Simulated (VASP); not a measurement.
# BN (P6_3/mmc) in VASP: G0W0 quasiparticle levels with PBEsol

Aim: the G0W0 quasiparticle levels of BN with PBEsol.

All numbers are computed with VASP 6.6.1; they aren't measurements. Logs are shortened: lines on timing, memory, paths and dates and some standing lists are left out, and cuts for length are marked.

## Step 1: The cell of the first run

Symmetry: P6_3/mmc, No. 194, hexagonal system. The conventional cell has a = 2.501 Å, b = 2.501 Å, c = 6.524 Å, α = 90.00°, β = 90.00°, γ = 120.00°. B (site symmetry -6m2) has 3 N at 1.44 Å within 1.9 Å. N (site symmetry -6m2) has 3 B at 1.44 Å within 1.9 Å.

## Step 2: G0W0 quasiparticle levels, PBEsol

File POSCAR:

```
BN
1.0
    2.5005826042      0.0000000000      0.0000000000
   -1.2502913021      2.1655680595      0.0000000000
    0.0000000000      0.0000000000      6.5236361402
B N
2 2
Direct
    0.3333333333      0.6666666667      0.2500000000
    0.6666666667      0.3333333333      0.7500000000
    0.3333333333      0.6666666667      0.7500000000
    0.6666666667      0.3333333333      0.2500000000
```

File INCAR.step1:

```
SYSTEM = BN
  PREC = Accurate
  ENCUT = 500
  EDIFF = 1E-8
  ISMEAR = 0
  SIGMA = 0.01
  LREAL = .False.
  LASPH = .True.
  NELM = 80
  ALGO = Normal
  LWAVE = .True.
  LCHARG = .False.
  GGA = PS
```

File INCAR.step2:

```
SYSTEM = BN
  PREC = Accurate
  ENCUT = 500
  EDIFF = 1E-8
  ISMEAR = 0
  SIGMA = 0.01
  LREAL = .False.
  LASPH = .True.
  NELM = 1
  ALGO = Exact
  LWAVE = .True.
  LCHARG = .False.
  GGA = PS
  NBANDS = 100
  LOPTICS = .True.
  ISTART = 1
```

File INCAR.step3:

```
SYSTEM = BN
  PREC = Accurate
  ENCUT = 500
  EDIFF = 1E-8
  ISMEAR = 0
  SIGMA = 0.01
  LREAL = .False.
  LASPH = .True.
  ALGO = EVGW0
  LWAVE = .False.
  LCHARG = .False.
  GGA = PS
  NELMGW = 1
  NBANDS = 100
  ENCUTGW = 60.0
  NOMEGA = 48
  PRECFOCK = Fast
  ISTART = 1
  NBANDSGW = 16
```

File KPOINTS:

```
regular mesh
0
Gamma
  6 6 2
  0 0 0
```

Potentials or basis: VASP PAW PBE potentials, release 64 (B_GW, N_GW).

The run is started by

```bash
$ cat potpaw_PBE.64/B_GW/POTCAR potpaw_PBE.64/N_GW/POTCAR > POTCAR
$ cp INCAR.step1 INCAR
$ mpirun -np 1 vasp_std > vasp.out
$ cp INCAR.step2 INCAR
$ mpirun -np 1 vasp_std > vasp.out
$ cp INCAR.step3 INCAR
$ mpirun -np 1 vasp_std > vasp.out
```

OUTCAR:

```text
SYSTEM = BN
   PREC = Accurate
   ENCUT = 500
   EDIFF = 1E-8
   ISMEAR = 0
   LREAL = .False.
   LASPH = .True.
   GGA = PS
   NELMGW = 1
   ENCUTGW = 60.0
   PRECFOCK = Fast
   ISTART = 1

 ion  position               nearest neighbor table
   1  0.333  0.667  0.250-   4 1.44   4 1.44   4 1.44
   2  0.667  0.333  0.750-   3 1.44   3 1.44   3 1.44
   3  0.333  0.667  0.750-   2 1.44   2 1.44   2 1.44
   4  0.667  0.333  0.250-   1 1.44   1 1.44   1 1.44

  LATTYP: Found a hexagonal cell.
 ALAT       =     2.5005826042
 C/A-ratio  =     2.6088464861

  Lattice vectors:

 A1 = (   2.5005826042,   0.0000000000,   0.0000000000)
 A2 = (  -1.2502913021,   2.1655680595,   0.0000000000)
 A3 = (   0.0000000000,   0.0000000000,   6.5236361402)

Analysis of symmetry for initial positions (statically):
=====================================================================
 Subroutine PRICEL returns:
 Original cell was already a primitive cell.

 Routine SETGRP: Setting up the symmetry group for a
 hexagonal supercell.

 Subroutine GETGRP returns: Found 24 space group operations
 (whereof 12 operations were pure point group operations)
 out of a pool of 24 trial point group operations.

The static configuration has the point symmetry D_3d.
 The point group associated with its full space group is D_6h.

Analysis of symmetry for dynamics (positions and initial velocities):
=====================================================================
 Subroutine PRICEL returns:
 Original cell was already a primitive cell.

 Routine SETGRP: Setting up the symmetry group for a
 hexagonal supercell.

 Subroutine GETGRP returns: Found 24 space group operations
 (whereof 12 operations were pure point group operations)
 out of a pool of 24 trial point group operations.

The dynamic configuration has the point symmetry D_3d.
 The point group associated with its full space group is D_6h.

 Subroutine INISYM returns: Found 24 space group operations
 (whereof 12 operations are pure point group operations),
 and found     1 'primitive' translations

----------------------------------------------------------------------------------------

                                     Primitive cell

  volume of cell :      35.3267

  direct lattice vectors                    reciprocal lattice vectors
     2.500582604  0.000000000  0.000000000     0.399906805  0.230886302  0.000000000
    -1.250291302  2.165568059  0.000000000     0.000000000  0.461772603  0.000000000
     0.000000000  0.000000000  6.523636140     0.000000000  0.000000000  0.153288745

  length of vectors
     2.500582604  2.500582604  6.523636140     0.461772603  0.461772603  0.153288745

  position of ions in fractional coordinates (direct lattice)
     0.333333333  0.666666667  0.250000000
     0.666666667  0.333333333  0.750000000
     0.333333333  0.666666667  0.750000000
     0.666666667  0.333333333  0.250000000

  ion indices of the primitive-cell ions
   primitive index   ion index
                 1           1
                 2           2
                 3           3
                 4           4

----------------------------------------------------------------------------------------

 KPOINTS: regular mesh

Automatic generation of k-mesh.
 Grid dimensions read from file:
 generate k-points for:    6    6    2

 Generating k-lattice:

  Cartesian coordinates                     Fractional coordinates (reciprocal lattice)
     0.066651134  0.038481050  0.000000000     0.166666667 -0.000000000  0.000000000
     0.000000000  0.076962101  0.000000000     0.000000000  0.166666667  0.000000000
     0.000000000  0.000000000  0.076644373     0.000000000  0.000000000  0.500000000

  Length of vectors
     0.076962101  0.076962101  0.076644373

  Shift w.r.t. Gamma in fractional coordinates (k-lattice)
     0.000000000  0.000000000  0.000000000

 Subroutine IBZKPT returns following result:
 ===========================================

 Found     14 irreducible k-points:

 Following reciprocal coordinates:
            Coordinates               Weight
  0.000000  0.000000  0.000000      1.000000
  0.166667 -0.000000  0.000000      6.000000
  0.333333  0.000000  0.000000      6.000000
  0.500000 -0.000000  0.000000      3.000000
  0.166667  0.166667  0.000000      6.000000
  0.333333  0.166667  0.000000     12.000000
  0.333333  0.333333  0.000000      2.000000
  0.000000  0.000000  0.500000      1.000000
  0.166667 -0.000000  0.500000      6.000000
  0.333333  0.000000  0.500000      6.000000
  0.500000 -0.000000  0.500000      3.000000
  0.166667  0.166667  0.500000      6.000000
  0.333333  0.166667  0.500000     12.000000
  0.333333  0.333333  0.500000      2.000000
   k-points           NKPTS =     14   k-points in BZ     NKDIM =     72   number of bands    NBANDS=    100
   number of dos      NEDOS =    301   number of ions     NIONS =      4
   total plane-waves  NPLWV =  15552
   dimension x,y,z NGX =    18 NGY =   18 NGZ =   48
   dimension x,y,z NGXF=    36 NGYF=   36 NGZF=   96
   ions per type =               2   2
   NGX,Y,Z   is equivalent  to a cutoff of  11.97, 11.97, 12.23 a.u.
   NGXF,Y,Z  is equivalent  to a cutoff of  23.93, 23.93, 24.46 a.u.
 SYSTEM =  BN
   PREC   = accura    normal or accurate (medium, high low for compatibility)
   ISTART =      1    job   : 0-new  1-cont  2-samecut
   ICHARG =      0    charge: 1-file 2-atom 10-const
   ISPIN  =      1    spin polarized calculation?
   LNONCOLLINEAR =      F non collinear calculations
   LSORBIT =      F    spin-orbit coupling
   LASPH  =      T    aspherical Exc in radial PAW
   ENCUT  =  500.0 eV  36.75 Ry    6.06 a.u.   4.56  4.56 11.89*2*pi/ulx,y,z
   NELM   =     60;   NELMIN=  2; NELMDL=  0     # of ELM steps
   EDIFF  = 0.1E-07   stopping-criterion for ELM
   LREAL  =      F    real-space projection
   EDIFFG = 0.1E-06   stopping-criterion for IOM
   NSW    =      0    number of steps for IOM
   IBRION =     -1    ionic relax: 0-MD 1-quasi-New 2-CG
   NFREE  =      0    steps in history (QN), initial steepest desc. (CG)
   ISIF   =      0    stress and relaxation
   ISYM   =      3    0-nonsym 1-usesym 2-fastsym
   POTIM  = 0.5000    time-step for ionic-motion
   TEBEG  =    0.0;   TEEND  =   0.0 temperature during run
   PSTRESS=    0.0 pullay stress
   NELECT =      16.0000    total number of electrons
   NUPDOWN=      -1.0000    fix difference up-down
   EMIN   =  10.00;   EMAX   =-10.00  energy-range for DOS
   EFERMI =   0.00;   METHOD = LEGACY
   ISMEAR =     0;   SIGMA  =   0.01  broadening in eV -4-tet -1-fermi 0-gaus
   EFERMI_NEDOS =   21; number of points for ismear=-14 and -15
   IALGO  =     38    algorithm
   IMIX   =      4    mixing-type and parameters
     AMIX     =   0.40;   BMIX     =  1.00
     AMIX_MAG =   1.60;   BMIX_MAG =  1.00
  volume/ion in A,a.u.               =       8.83        59.60
  Fermi-wavevector in a.u.,A,eV,Ry     =   1.257228  2.375816 21.505657  1.580621
  Thomas-Fermi vector in A             =   2.390897
   LORBIT       =      0    0 simple, 1 ext, 2 COOP (PROOUT), +10 PAW based schemes
   GGA     = PS    functional components
   LHFCALC =     T    Hartree Fock is set to
   PRECFOCK=fast      Normal, Fast or Accurate (Low or Medium for compatibility)
   ENCUT4O =  -1.0   cutoff for four orbital integrals eV
   NKREDX  =     1    reduce k-point grid by
   NKREDY  =     1    reduce k-point grid by
   NKREDZ  =     1    reduce k-point grid by
   AEXX    =    1.0000 exact exchange contribution
   HFSCREEN=    0.0000 screening length (either q_TF or 0.3 A-1)
   HFSCREENC=   0.0000 screening length for correlation (either q_TF or 0.3 A-1)
   ENCUTFOCK=  -1.0 apply spherical cutoff to Coloumb kernel
   IVDW    =     0    specifies the selected vdW correction
   LEPSILON=     F    determine dielectric tensor
   LRPA    =     F    only Hartree local field effects (RPA)
   LRPAFORCE           =     F    calculate RPA forces
   ENCUTGW             =  60.0    cutoff for response function in eV
   ENCUTGWSOFT         =  48.0    soft cutoff for Coulomb kernel in GW response function in eV
   ENCUTLF             =  -1.0    cutoff for local field effects
   NELMGW              =     1    number of iterations in solving QP/BSE equation
   NELMHF              =     1    number of iterations in the inner HF iteration
   NKREDLFX            =     1    NKREDLFY  =   1   NKREDLFZ  =   1
 non-spin polarized calculation
 Gauss-broadening in eV      SIGMA  =   0.01
  energy-cutoff  :      500.00
  volume of cell :       35.33
 maximum number of plane-waves:       924
  NGX = 12; NGY = 12; NGZ = 32
   NGX =  9   NGY =  9   NGZ = 23
 maximum number of plane-waves:        45
 NGX is ok and might be reduce to    10

 QP shifts <psi_nk| G(iteration)W_0 |psi_nk>: iteration 1
 for sc-GW calculations column KS-energies equals QP-energies in previous step
 and V_xc(KS)=  KS-energies - (<T + V_ion + V_H > + <T+V_H+V_ion>^1  + <V_x>^1)

 k-point   1 :       0.0000    0.0000    0.0000
  band No.  KS-energies  QP-energies   sigma(KS)   V_xc(KS)     V^pw_x(r,r')   Z            occupation Imag(sigma)

      1     -15.4216     -17.0852     -18.1081     -15.8246     -26.5434       0.7285       2.0000       1.2862
      2     -15.0752     -16.7111     -18.4457     -16.1853     -26.8340       0.7237       2.0000       1.2064
      3      -4.0094      -5.1390     -13.9256     -12.3978     -18.1978       0.7394       2.0000       0.4306
      4      -1.6393      -2.5548     -15.6976     -14.4837     -19.5111       0.7542       2.0000       0.2374
      5       1.0841       0.4510     -18.8616     -18.0664     -22.5935       0.7961       2.0000       0.1343
      6       1.0841       0.4510     -18.8616     -18.0664     -22.5935       0.7961       2.0000       0.1343
[... 8 lines left out ...]
     15      14.7752      16.1324     -12.6475     -14.3885      -7.1219       0.7795       0.0000      -0.2681
     16      15.4642      17.3673     -12.3631     -14.8598      -6.0008       0.7623       0.0000      -0.6750

 k-point   2 :       0.1667   -0.0000    0.0000
  band No.  KS-energies  QP-energies   sigma(KS)   V_xc(KS)     V^pw_x(r,r')   Z            occupation Imag(sigma)

      1     -14.8799     -16.5420     -18.2360     -15.9580     -26.5029       0.7296       2.0000       1.2340
      2     -14.5549     -16.2046     -18.5573     -16.3022     -26.7820       0.7316       2.0000       1.1621
      3      -3.2612      -4.3567     -14.0388     -12.5660     -18.0500       0.7438       2.0000       0.3613
      4      -0.9779      -1.8445     -15.8044     -14.6655     -19.4083       0.7610       2.0000       0.2094
      5      -0.9035      -1.7485     -18.3621     -17.2816     -22.4469       0.7819       2.0000       0.1681
      6      -0.8533      -1.6922     -18.3938     -17.3260     -22.4585       0.7856       2.0000       0.1667
[... 8 lines left out ...]
     15      16.2941      18.3507     -12.2887     -14.8984      -7.2021       0.7880       0.0000      -0.1989
     16      16.3638      17.9350     -12.6861     -14.7124      -7.0876       0.7754       0.0000      -0.3457
[... 208 lines left out ...]
      5      -2.9111      -3.8532     -17.7631     -16.5322     -22.3071       0.7654       2.0000       0.2158
      6      -2.9111      -3.8532     -17.7631     -16.5322     -22.3071       0.7654       2.0000       0.2158
[... 8 lines left out ...]
     15      18.5695      19.8846      -9.8985     -11.5348      -4.5470       0.8037       0.0000      -0.3974
     16      18.5695      19.8846      -9.8985     -11.5348      -4.5470       0.8037       0.0000      -0.3974

 k-point  14 :       0.3333    0.3333    0.5000
  band No.  KS-energies  QP-energies   sigma(KS)   V_xc(KS)     V^pw_x(r,r')   Z            occupation Imag(sigma)

      1     -11.5234     -13.2500     -19.6817     -17.4800     -27.1146       0.7842       2.0000       0.9521
      2     -11.5234     -13.2500     -19.6817     -17.4800     -27.1146       0.7842       2.0000       0.9521
      3      -5.5818      -6.5349     -16.8870     -15.5983     -21.9780       0.7396       2.0000       0.3633
      4      -5.5818      -6.5349     -16.8870     -15.5983     -21.9780       0.7396       2.0000       0.3633
      5      -4.7503      -5.9031     -17.3791     -15.8313     -22.4929       0.7448       2.0000       0.2894
      6      -4.7503      -5.9031     -17.3791     -15.8313     -22.4929       0.7448       2.0000       0.2894
[... 8 lines left out ...]
     15      20.0128      21.5433     -11.2390     -13.1342      -5.9185       0.8076       0.0000      -0.3847
     16      20.0128      21.5433     -11.2390     -13.1342      -5.9185       0.8076       0.0000      -0.3847
```

Wall time 2.9 min (1 thread of Intel Xeon Platinum 8488C (Sapphire Rapids), shared host); peak memory 0.44 GiB.

Results:

| Quantity | Value |
| --- | --- |
| Quasiparticle gap | 5.61 eV |
| Least direct quasiparticle gap | 6.05 eV |
| Band gap of the starting levels on the mesh | 4.16 eV |
| Least direct gap of the starting levels on the mesh | 4.55 eV |

Caveat: the k points lie up to 0.48 Å⁻¹ apart; bands, screening cutoff and mesh are small and nothing is extrapolated, so the quasiparticle values aren't converged.
